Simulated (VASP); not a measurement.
# AlNi (P4/mmm) in VASP: elastic constants with PBEsol

Aim: the elastic constants of AlNi with PBEsol.

Program: VASP 6.6.1. These are calculated values, not measurements. Logs are shortened: lines on timing, memory, paths and dates and some standing lists are left out, and cuts for length are marked.

## (1) The cell of the first run

The typed cell holds 2 atoms: a = 2.813 Å, b = 2.813 Å, c = 2.816 Å, α = 90.00°, β = 90.00°, γ = 90.00°.

## (2) Elastic constants, PBEsol

The input, INCAR:

```
SYSTEM = AlNi
PREC = Accurate
ENCUT = 600
EDIFF = 1E-8
ISMEAR = -1
SIGMA = 0.15
LREAL = .FALSE.
LASPH = .TRUE.
NELM = 80
ALGO = Fast
ISIF = 3
LWAVE = .FALSE.
LCHARG = .FALSE.
GGA = PS
IBRION = 6
NFREE = 2
POTIM = 0.015
NSW = 1
```

The input, KPOINTS:

```
regular mesh
0
G
  16 16 14
  0 0 0
```

The input, POSCAR:

```
AlNi
1.0
    1.9893668188     -1.9893668188      0.0000000000
    1.9893668188      1.9893668188      0.0000000000
    0.0000000000      0.0000000000      2.8158589668
Al Ni
1 1
Direct
    0.0000000000      0.0000000000      0.0000000000
    0.5000000000      0.5000000000      0.5000000000
```

Potentials or basis: VASP PAW PBE potentials, release 64 (Al, Ni).

Run with:

```
> cat potpaw_PBE.64/Al/POTCAR potpaw_PBE.64/Ni/POTCAR > POTCAR
> mpirun -np 1 vasp_std > vasp.out
```

OUTCAR:

```text
SYSTEM = AlNi
   PREC = Accurate
   ENCUT = 600
   EDIFF = 1E-8
   ISMEAR = -1
   LREAL = .FALSE.
   LASPH = .TRUE.
   NELM = 80
   ISIF = 3
   GGA = PS
   IBRION = 6
   NFREE = 2
   POTIM = 0.015
   NSW = 1

 ion  position               nearest neighbor table
   1  0.000  0.000  0.000-   2 2.44   2 2.44   2 2.44   2 2.44   2 2.44   2 2.44   2 2.44   2 2.44

   2  0.500  0.500  0.500-   1 2.44   1 2.44   1 2.44   1 2.44   1 2.44   1 2.44   1 2.44   1 2.44

  LATTYP: Found a simple tetragonal cell.
 ALAT       =     2.8133895357
 C/A-ratio  =     1.0008777423

  Lattice vectors:

 A1 = (   1.9893668188,  -1.9893668188,   0.0000000000)
 A2 = (   1.9893668188,   1.9893668188,   0.0000000000)
 A3 = (   0.0000000000,   0.0000000000,   2.8158589668)

Analysis of symmetry for initial positions (statically):
=====================================================================
 Subroutine PRICEL returns:
 Original cell was already a primitive cell.

 Routine SETGRP: Setting up the symmetry group for a
 simple tetragonal supercell.

 Subroutine GETGRP returns: Found 16 space group operations
 (whereof 16 operations were pure point group operations)
 out of a pool of 16 trial point group operations.

The static configuration has the point symmetry D_4h.

Analysis of symmetry for dynamics (positions and initial velocities):
=====================================================================
 Subroutine PRICEL returns:
 Original cell was already a primitive cell.

 Routine SETGRP: Setting up the symmetry group for a
 simple tetragonal supercell.

 Subroutine GETGRP returns: Found 16 space group operations
 (whereof 16 operations were pure point group operations)
 out of a pool of 16 trial point group operations.

The dynamic configuration has the point symmetry D_4h.

 Subroutine INISYM returns: Found 16 space group operations
 (whereof 16 operations are pure point group operations),
 and found     1 'primitive' translations

----------------------------------------------------------------------------------------

                                     Primitive cell

  volume of cell :      22.2880

  direct lattice vectors                    reciprocal lattice vectors
     1.989366819 -1.989366819  0.000000000     0.251336252 -0.251336252  0.000000000
     1.989366819  1.989366819  0.000000000     0.251336252  0.251336252  0.000000000
     0.000000000  0.000000000  2.815858967     0.000000000  0.000000000  0.355131422

  length of vectors
     2.813389536  2.813389536  2.815858967     0.355443136  0.355443136  0.355131422

  position of ions in fractional coordinates (direct lattice)
     0.000000000  0.000000000  0.000000000
     0.500000000  0.500000000  0.500000000

  ion indices of the primitive-cell ions
   primitive index   ion index
                 1           1
                 2           2

----------------------------------------------------------------------------------------

 KPOINTS: regular mesh

Automatic generation of k-mesh.
 Grid dimensions read from file:
 generate k-points for:   16   16   14

 Generating k-lattice:
[... 107 lines left out ...]
  ---------------------------------------------------
  ext. energy  EPLUGINS =         0.00000000
  ---------------------------------------------------
  free energy    TOTEN  =       -11.58060523 eV

  energy without entropy =      -11.52163719  energy(sigma->0) =      -11.55112121

------------------------ aborting loop because EDIFF is reached ----------------------------------------

  FORCE on cell =-STRESS in cart. coord.  units (eV):
  Direction    XX          YY          ZZ          XY          YZ          ZX
  --------------------------------------------------------------------------------------
  -------------------------------------------------------------------------------------
  Total        1.4018198      1.4018198      1.4027724      0.0000000      0.0000000      0.0000000
  in kB      100.7702069    100.7702069    100.8386789      0.0000000      0.0000000      0.0000000
  external PRESSURE =     100.7930309 kB  Pullay stress =       0.0000000 kB
[... 89 lines left out ...]
  FREE ENERGIE OF THE ION-ELECTRON SYSTEM (eV)
  ---------------------------------------------------
  free  energy   TOTEN  =       -11.5534569149 eV

  energy  without entropy=      -11.4954717315  energy(sigma->0) =      -11.52446432

[... ionic steps 4 to 18 ...]

--------------------------------------- Ionic step       19  -------------------------------------------

 number of electron      12.9999993 magnetization

------------------------ aborting loop because EDIFF is reached ----------------------------------------
[... 67 lines left out ...]
--------------------------------------- Ionic step       21  -------------------------------------------

 number of electron      12.9999993 magnetization

 Free energy of the ion-electron system (eV)
  ---------------------------------------------------
  ext. energy  EPLUGINS =         0.00000000
  ---------------------------------------------------
  free energy    TOTEN  =       -11.57975218 eV

  energy without entropy =      -11.52078759  energy(sigma->0) =      -11.55026988

 E-fermi :  10.8730     XC(G=0): -12.5126

 val. band max:       10.8637254559   @ k =   0.3750   0.1250   0.2857
 cond. band min:      10.8891297611   @ k =   0.1875   0.1250   0.3571
 fundamental gap:      0.0254043053
 Fermi energy:        10.8729598828

 k-point     1 :       0.0000    0.0000    0.0000
  band No.  band energies     occupation
      1      -0.8019      2.00000
      2       7.2522      2.00000
      3       7.2523      2.00000
      4       9.1484      1.99998
      5       9.1484      1.99998
      6       9.1504      1.99998
      7      16.6360      0.00000
      8      16.6692      0.00000
      9      16.6692      0.00000
     10      19.2285      0.00000
[... 287 lines left out ...]
 k-point    24 :       0.5000    0.1250    0.0000
  band No.  band energies     occupation
      1       3.8451      2.00000
      2       3.9609      2.00000
      3       7.8486      2.00000
      4       8.3062      2.00000
      5       8.3998      2.00000
      6       9.1352      1.99998
      7      10.1491      1.98409
      8      18.0599      0.00000
      9      19.0709      0.00000
     10      21.6456      0.00000

 [... further k-points ...]
[... 5 lines left out ...]
  --------------------------------------------------------------------------------------
  -------------------------------------------------------------------------------------
  Total        1.4030026      1.4030026      1.4012834      0.0000000      0.0000000      0.0000000
  in kB      100.8552333    100.8552333    100.7316479      0.0000000      0.0000000      0.0000000
  external PRESSURE =     100.8140382 kB  Pullay stress =       0.0000000 kB
[... 17 lines left out ...]
  FREE ENERGIE OF THE ION-ELECTRON SYSTEM (eV)
  ---------------------------------------------------
  free  energy   TOTEN  =       -11.5797521789 eV

  energy  without entropy=      -11.5207875903  energy(sigma->0) =      -11.55026988

 INTERNAL STRAIN TENSORS FROM STRAINED CELLS
 ============================================

 INTERNAL STRAIN TENSOR FOR ION    1 for displacements in x,y,z  (eV/Angst):
          X           Y           Z          XY          YZ          ZX
  --------------------------------------------------------------------------------
  x    -0.00000     0.00000    -0.00000    -0.00000     0.00000    -0.00000
  y     0.00000     0.00000    -0.00000     0.00000    -0.00000     0.00000
  z     0.00000     0.00000     0.00000     0.00000     0.00000     0.00000

 INTERNAL STRAIN TENSORS FROM DISPLACED ATOMS
 ============================================

 INTERNAL STRAIN TENSOR FOR ION    1 for displacements in x,y,z  (eV/Angst):
          X           Y           Z          XY          YZ          ZX
  --------------------------------------------------------------------------------
  x     0.00000     0.00000     0.00000     0.00000     0.00000     0.00000
  y     0.00000     0.00000     0.00000     0.00000     0.00000     0.00000
  z     0.00000     0.00000     0.00000     0.00000     0.00000     0.00000

 INTERNAL STRAIN TENSOR FOR ION    2 for displacements in x,y,z  (eV/Angst):
          X           Y           Z          XY          YZ          ZX
  --------------------------------------------------------------------------------
  x     0.00000     0.00000     0.00000     0.00000     0.00000     0.00000
  y     0.00000     0.00000     0.00000     0.00000     0.00000     0.00000
  z     0.00000     0.00000     0.00000     0.00000     0.00000     0.00000

 Eigenvectors and eigenvalues of the dynamical matrix
 ----------------------------------------------------

   1 f  =   10.023486 THz    62.979421 2PiTHz  334.347508 cm-1    41.453789 meV
             X         Y         Z           dx          dy          dz
      0.000000  0.000000  0.000000     0.000000   -0.000000    0.827844
      1.989367  0.000000  1.407929    -0.000000    0.000000   -0.560958
[... 21 lines left out ...]
   6 f/i=    0.002848 THz     0.017892 2PiTHz    0.094986 cm-1     0.011777 meV
             X         Y         Z           dx          dy          dz
      0.000000  0.000000  0.000000    -0.000000    0.000000   -0.560958
      1.989367  0.000000  1.407929    -0.000000    0.000000   -0.827844

--------------------------------------------------------------------------------------------------------

 ELASTIC MODULI CONTR FROM IONIC RELAXATION (kBar)
 Direction    XX          YY          ZZ          XY          YZ          ZX
 --------------------------------------------------------------------------------
 XX           0.0000      0.0000      0.0000      0.0000      0.0000      0.0000
 YY           0.0000      0.0000      0.0000      0.0000      0.0000      0.0000
 ZZ           0.0000      0.0000      0.0000      0.0000      0.0000      0.0000
 XY           0.0000      0.0000      0.0000      0.0000      0.0000      0.0000
 YZ           0.0000      0.0000      0.0000      0.0000      0.0000      0.0000
 ZX           0.0000      0.0000      0.0000      0.0000      0.0000      0.0000
 --------------------------------------------------------------------------------

 TOTAL ELASTIC MODULI (kBar)
 Direction    XX          YY          ZZ          XY          YZ          ZX
 --------------------------------------------------------------------------------
 XX        3718.2255    689.0494   1744.2355      0.0000     -0.0000     -0.0000
 YY         689.0494   3718.2255   1744.2355      0.0000      0.0000      0.0000
 ZZ        1744.2355   1744.2355   2657.0541      0.0000      0.0000      0.0000
 XY           0.0000      0.0000      0.0000    460.6149      0.0000      0.0000
 YZ          -0.0000      0.0000      0.0000      0.0000   1511.1986      0.0000
 ZX          -0.0000      0.0000      0.0000      0.0000      0.0000   1511.1986
 --------------------------------------------------------------------------------
```

Wall time 39 min (1 thread of Oxide Virtual Turin-like, shared host); peak memory 0.61 GiB.

Results:

| Quantity | Value |
| --- | --- |
| Voigt bulk modulus | 215 GPa |
| Highest phonon frequency at Γ | 334 cm⁻¹ |

Phonon frequencies in cm⁻¹ (negative: imaginary):
| q point | frequencies |
| --- | --- |
| (0.000, 0.000, 0.000) | 0 0 0 334 334 334 |

Elastic tensor in Voigt notation (GPa, in the Cartesian axes of the cell as first typed):
```
382  79 185   0   0   0
 79 382 185   0   0   0
185 185 276   0   0   0
  0   0   0 151   0   0
  0   0   0   0 151   0
  0   0   0   0   0  46
```

Clamped-ion elastic tensor (GPa):
```
382  79 185   0   0   0
 79 382 185   0   0   0
185 185 276   0   0   0
  0   0   0 151   0   0
  0   0   0   0 151   0
  0   0   0   0   0  46
```

Note on the elastic constants: the cell is under a pressure of 10.1 GPa, the mean of the first three numbers on the first "in kB" line of OUTCAR. With IBRION = 6, VASP's tables follow a convention in which the nine constants of the upper-left block (C11, C12, …, C33) lack the cell's pressure, while stability, moduli and sound speeds follow from the slopes of stress against strain, which include it. So 10.1 GPa was added to those nine, and the others, such as C44, are unchanged. That makes C11 382 GPa in place of 372, and the Voigt bulk modulus 215 GPa in place of 205. The table in the OUTCAR excerpt is as VASP printed it.

Caveat: the cell is under stress, which shifts elastic constants; the PAW data sets were made with another functional, which shifts forces and pressure a little.
